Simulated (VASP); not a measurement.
# Ge (P6/mmm) in VASP: notebook

The runs below take Ge through single point, with r2SCAN.

All numbers are computed with VASP 6.6.1; they aren't measurements. Logs are shortened: lines on timing, memory, paths and dates and some standing lists are left out, and cuts for length are marked.

## Step 1: The cell of the first run

The structure is hexagonal, space group P6/mmm (No. 191). Conventional cell: a = 3.759 Å, b = 3.759 Å, c = 2.324 Å, α = 90.00°, β = 90.00°, γ = 120.00°. Within 3.1 Å of Ge (site symmetry 6/mmm) lie 14 Ge at 2.32 to 2.46 Å. Ge (site symmetry -6m2) has 11 Ge at 2.17 to 2.46 Å within 2.9 Å.

## Step 2: Single point, r2SCAN

POSCAR reads:

```
Ge
1.0
    3.7591112394      0.0000000000      0.0000000000
   -1.8795556197      3.2554858290      0.0000000000
    0.0000000000      0.0000000000      2.3243861302
Ge
3
Direct
    0.0000000000      0.0000000000      0.0000000000
    0.3333333333      0.6666666667      0.5000000000
    0.6666666667      0.3333333333      0.5000000000
```

INCAR.step1 reads:

```
SYSTEM = Ge
PREC = Accurate ; ENCUT = 520
ISMEAR = 0 ; SIGMA = 0.1
LREAL = .False. ; LASPH = .True.
NELM = 80 ; NBANDS = 28
GGA = PE ; ALGO = Normal
EDIFF = 1E-4 ; LWAVE = .True.
LCHARG = .False.
```

INCAR.step2 reads:

```
SYSTEM = Ge
PREC = Accurate ; ENCUT = 520
EDIFF = 1E-7 ; ISMEAR = 0
SIGMA = 0.1 ; LREAL = .False.
LASPH = .True. ; NELM = 80
ALGO = Normal ; ISIF = 2
LWAVE = .False. ; LCHARG = .True.
METAGGA = R2SCAN ; LMIXTAU = .True.
LELF = .True. ; LVHAR = .True.
NBANDS = 28 ; ISTART = 1
```

KPOINTS reads:

```
regular mesh
0
Gamma
  6 6 8
  0 0 0
```

Potentials or basis: VASP PAW PBE potentials, release 64 (Ge_d).

Command:

```console
$ cat potpaw_PBE.64/Ge_d/POTCAR > POTCAR
$ cp INCAR.step1 INCAR
$ mpirun -np 1 vasp_std > vasp.out
$ cp INCAR.step2 INCAR
$ mpirun -np 1 vasp_std > vasp.out
```

OUTCAR:

```text
SYSTEM = Ge
   PREC = Accurate
   ENCUT = 520
   EDIFF = 1E-7
   ISMEAR = 0
   LREAL = .False.
   LASPH = .True.
   NELM = 80
   ISIF = 2
   METAGGA = R2SCAN
   ISTART = 1

 ion  position               nearest neighbor table
   1  0.000  0.000  0.000-   2 2.46   3 2.46   2 2.46   3 2.46   3 2.46   3 2.46   2 2.46   2 2.46
                             3 2.46   3 2.46   2 2.46   2 2.46
   2  0.333  0.667  0.500-   3 2.17   3 2.17   3 2.17   1 2.46   1 2.46   1 2.46   1 2.46   1 2.46
                             1 2.46
   3  0.667  0.333  0.500-   2 2.17   2 2.17   2 2.17   1 2.46   1 2.46   1 2.46   1 2.46   1 2.46
                             1 2.46

  LATTYP: Found a hexagonal cell.
 ALAT       =     3.7591112394
 C/A-ratio  =     0.6183339577

  Lattice vectors:

 A1 = (   3.7591112394,   0.0000000000,   0.0000000000)
 A2 = (  -1.8795556197,   3.2554858290,   0.0000000000)
 A3 = (   0.0000000000,   0.0000000000,   2.3243861302)

Analysis of symmetry for initial positions (statically):
=====================================================================
 Subroutine PRICEL returns:
 Original cell was already a primitive cell.

 Routine SETGRP: Setting up the symmetry group for a
 hexagonal supercell.

 Subroutine GETGRP returns: Found 24 space group operations
 (whereof 24 operations were pure point group operations)
 out of a pool of 24 trial point group operations.

The static configuration has the point symmetry D_6h.

Analysis of symmetry for dynamics (positions and initial velocities):
=====================================================================
 Subroutine PRICEL returns:
 Original cell was already a primitive cell.

 Routine SETGRP: Setting up the symmetry group for a
 hexagonal supercell.

 Subroutine GETGRP returns: Found 24 space group operations
 (whereof 24 operations were pure point group operations)
 out of a pool of 24 trial point group operations.

The dynamic configuration has the point symmetry D_6h.

 Subroutine INISYM returns: Found 24 space group operations
 (whereof 24 operations are pure point group operations),
 and found     1 'primitive' translations

----------------------------------------------------------------------------------------

                                     Primitive cell

  volume of cell :      28.4452

  direct lattice vectors                    reciprocal lattice vectors
     3.759111239  0.000000000  0.000000000     0.266020327  0.153586907  0.000000000
    -1.879555620  3.255485829  0.000000000     0.000000000  0.307173814  0.000000000
     0.000000000  0.000000000  2.324386130     0.000000000  0.000000000  0.430221118

  length of vectors
     3.759111239  3.759111239  2.324386130     0.307173814  0.307173814  0.430221118

  position of ions in fractional coordinates (direct lattice)
     0.000000000  0.000000000  0.000000000
     0.333333333  0.666666667  0.500000000
     0.666666667  0.333333333  0.500000000

  ion indices of the primitive-cell ions
   primitive index   ion index
                 1           1
                 2           2
                 3           3

----------------------------------------------------------------------------------------

 KPOINTS: regular mesh

Automatic generation of k-mesh.
 Grid dimensions read from file:
 generate k-points for:    6    6    8

 Generating k-lattice:

  Cartesian coordinates                     Fractional coordinates (reciprocal lattice)
     0.044336721  0.025597818  0.000000000     0.166666667  0.000000000  0.000000000
     0.000000000  0.051195636  0.000000000     0.000000000  0.166666667  0.000000000
     0.000000000  0.000000000  0.053777640     0.000000000  0.000000000  0.125000000

  Length of vectors
     0.051195636  0.051195636  0.053777640

  Shift w.r.t. Gamma in fractional coordinates (k-lattice)
     0.000000000  0.000000000  0.000000000

 Subroutine IBZKPT returns following result:
 ===========================================

 Found     35 irreducible k-points:

 Following reciprocal coordinates:
            Coordinates               Weight
  0.000000  0.000000  0.000000      1.000000
  0.166667  0.000000  0.000000      6.000000
  0.333333  0.000000  0.000000      6.000000
  0.500000  0.000000  0.000000      3.000000
  0.166667  0.166667  0.000000      6.000000
  0.333333  0.166667  0.000000     12.000000
[... 16 lines left out ...]
  0.166667  0.000000  0.375000     12.000000
  0.333333  0.000000  0.375000     12.000000
 [... further k-points ...]
   k-points           NKPTS =     35   k-points in BZ     NKDIM =     35   number of bands    NBANDS=     28
   number of dos      NEDOS =    301   number of ions     NIONS =      3
   total plane-waves  NPLWV =  14112
   dimension x,y,z NGX =    28 NGY =   28 NGZ =   18
   dimension x,y,z NGXF=    56 NGYF=   56 NGZF=   36
   ions per type =               3
   NGX,Y,Z   is equivalent  to a cutoff of  12.38, 12.38, 12.87 a.u.
   NGXF,Y,Z  is equivalent  to a cutoff of  24.77, 24.77, 25.75 a.u.
 SYSTEM =  Ge
   PREC   = accura    normal or accurate (medium, high low for compatibility)
   ISTART =      1    job   : 0-new  1-cont  2-samecut
   ICHARG =      0    charge: 1-file 2-atom 10-const
   ISPIN  =      1    spin polarized calculation?
   LNONCOLLINEAR =      F non collinear calculations
   LSORBIT =      F    spin-orbit coupling
   LASPH  =      T    aspherical Exc in radial PAW
   ENCUT  =  520.0 eV  38.22 Ry    6.18 a.u.   6.99  6.99  4.32*2*pi/ulx,y,z
   NELM   =     80;   NELMIN=  2; NELMDL=  0     # of ELM steps
   EDIFF  = 0.1E-06   stopping-criterion for ELM
   LREAL  =      F    real-space projection
   EDIFFG = 0.1E-05   stopping-criterion for IOM
   NSW    =      0    number of steps for IOM
   IBRION =     -1    ionic relax: 0-MD 1-quasi-New 2-CG
   NFREE  =      0    steps in history (QN), initial steepest desc. (CG)
   ISIF   =      2    stress and relaxation
   ISYM   =      2    0-nonsym 1-usesym 2-fastsym
   POTIM  = 0.5000    time-step for ionic-motion
   TEBEG  =    0.0;   TEEND  =   0.0 temperature during run
   PSTRESS=    0.0 pullay stress
   NELECT =      42.0000    total number of electrons
   NUPDOWN=      -1.0000    fix difference up-down
   EMIN   =  10.00;   EMAX   =-10.00  energy-range for DOS
   EFERMI =   0.00;   METHOD = LEGACY
   ISMEAR =     0;   SIGMA  =   0.10  broadening in eV -4-tet -1-fermi 0-gaus
   EFERMI_NEDOS =   21; number of points for ismear=-14 and -15
   IALGO  =     38    algorithm
   IMIX   =      4    mixing-type and parameters
     AMIX     =   0.40;   BMIX     =  1.00
     AMIX_MAG =   1.60;   BMIX_MAG =  1.00
  volume/ion in A,a.u.               =       9.48        63.99
  Fermi-wavevector in a.u.,A,eV,Ry     =   1.864181  3.522792 47.282590  3.475172
  Thomas-Fermi vector in A             =   2.911374
   LORBIT       =      0    0 simple, 1 ext, 2 COOP (PROOUT), +10 PAW based schemes
   METAGGA = R2SCAN    functional components
   LHFCALC =     F    Hartree Fock is set to
   AEXX    =    0.0000 exact exchange contribution
   IVDW    =     0    specifies the selected vdW correction
   LEPSILON=     F    determine dielectric tensor
   LRPA    =     F    only Hartree local field effects (RPA)
 non-spin polarized calculation
 Gauss-broadening in eV      SIGMA  =   0.10
  energy-cutoff  :      520.00
  volume of cell :       28.45
 maximum number of plane-waves:       778
 NGX is ok and might be reduce to    28
   NGX = 13   NGY = 13   NGZ =  9

 number of electron      42.0000021 magnetization

 Free energy of the ion-electron system (eV)
  ---------------------------------------------------
  ext. energy  EPLUGINS =         0.00000000
  ---------------------------------------------------
  free energy    TOTEN  =       -29.47127192 eV

  energy without entropy =      -29.46525389  energy(sigma->0) =      -29.46826291

 E-fermi :  17.1162     XC(G=0): -17.0510

 val. band max:       16.8662394216   @ k =   0.1667   0.0000   0.3750
 cond. band min:      17.1214682633   @ k =   0.3333   0.1667   0.2500
 fundamental gap:      0.2552288416
 Fermi energy:        17.1161909539

 k-point     1 :       0.0000    0.0000    0.0000
  band No.  band energies     occupation
      1     -10.3092      2.00000
      2      -9.8524      2.00000
      3      -9.7863      2.00000
      4      -9.7863      2.00000
      5      -9.7202      2.00000
      6      -9.5861      2.00000
[... 20 lines left out ...]
     27      37.7828      0.00000
     28      37.7828      0.00000

 k-point     2 :       0.1667    0.0000    0.0000
  band No.  band energies     occupation
      1     -10.2694      2.00000
      2      -9.9578      2.00000
      3      -9.9023      2.00000
      4      -9.8609      2.00000
      5      -9.7514      2.00000
      6      -9.6474      2.00000
[... 20 lines left out ...]
     27      33.9931      0.00000
     28      35.4614      0.00000

 k-point     3 :       0.3333    0.0000    0.0000
  band No.  band energies     occupation
      1     -10.1764      2.00000
      2     -10.1471      2.00000
      3     -10.0123      2.00000
      4      -9.9286      2.00000
      5      -9.8013      2.00000
      6      -9.6860      2.00000
[... 20 lines left out ...]
     27      30.1497      0.00000
     28      32.7885      0.00000

 k-point     4 :       0.5000    0.0000    0.0000
  band No.  band energies     occupation
      1     -10.2384      2.00000
      2     -10.0616      2.00000
      3     -10.0474      2.00000
      4     -10.0173      2.00000
      5      -9.8178      2.00000
      6      -9.7049      2.00000
[... 578 lines left out ...]
     27      23.1646      0.00000
     28      23.1646      0.00000

 k-point    23 :       0.1667    0.0000    0.3750
  band No.  band energies     occupation
      1     -10.1286      2.00000
      2     -10.1013      2.00000
      3     -10.0266      2.00000
      4     -10.0264      2.00000
      5      -9.7451      2.00000
      6      -9.6976      2.00000
[... 20 lines left out ...]
     27      25.3346      0.00000
     28      25.4170      0.00000

 k-point    24 :       0.3333    0.0000    0.3750
  band No.  band energies     occupation
      1     -10.1356      2.00000
      2     -10.1181      2.00000
      3      -9.9730      2.00000
      4      -9.9182      2.00000
      5      -9.8272      2.00000
      6      -9.6800      2.00000
[... 20 lines left out ...]
     27      27.8818      0.00000
     28      28.6483      0.00000

 [... further k-points ...]
[... 5 lines left out ...]
  --------------------------------------------------------------------------------------
  -------------------------------------------------------------------------------------
  Total       42.3075409     42.3075409     36.0596312     -0.0000000      0.0000000      0.0000000
  in kB     2382.9728979   2382.9728979   2031.0592862     -0.0000000      0.0000000      0.0000000
  external PRESSURE =    2265.6683607 kB  Pullay stress =       0.0000000 kB

 VOLUME and BASIS-vectors are now :
 -----------------------------------------------------------------------------
  energy-cutoff  :      520.00
  volume of cell :       28.45
      direct lattice vectors                 reciprocal lattice vectors
     3.759111239  0.000000000  0.000000000     0.266020327  0.153586907  0.000000000
    -1.879555620  3.255485829  0.000000000     0.000000000  0.307173814  0.000000000
     0.000000000  0.000000000  2.324386130     0.000000000  0.000000000  0.430221118

 POSITION                                       TOTAL-FORCE (eV/Angst)
 -----------------------------------------------------------------------------------
      0.00000      0.00000      0.00000        -0.000000      0.000000      0.000000
     -0.00000      2.17032      1.16219         0.000000      0.000000     -0.000000
      1.87956      1.08516      1.16219        -0.000000      0.000000      0.000000
 -----------------------------------------------------------------------------------
    total drift:                                0.000000      0.000000     -0.000000

  FREE ENERGIE OF THE ION-ELECTRON SYSTEM (eV)
  ---------------------------------------------------
  free  energy   TOTEN  =       -29.4712719221 eV

  energy  without entropy=      -29.4652538883  energy(sigma->0) =      -29.46826291
```

Wall time 96 s (1 thread of Intel Xeon 6975P-C, shared host); peak memory 0.16 GiB.

What came out:

| Quantity | Value |
| --- | --- |
| Free energy | -29.4713 eV |
| Pressure | 226.6 GPa |
| Band gap on the k mesh | zero (band 21 reaches 21.77 eV, above the bottom of band 22 at 11.66 eV) |

Caveat: the PAW data sets were made with another functional, which shifts forces and pressure a little.

(Continued in part 2 of 2.)
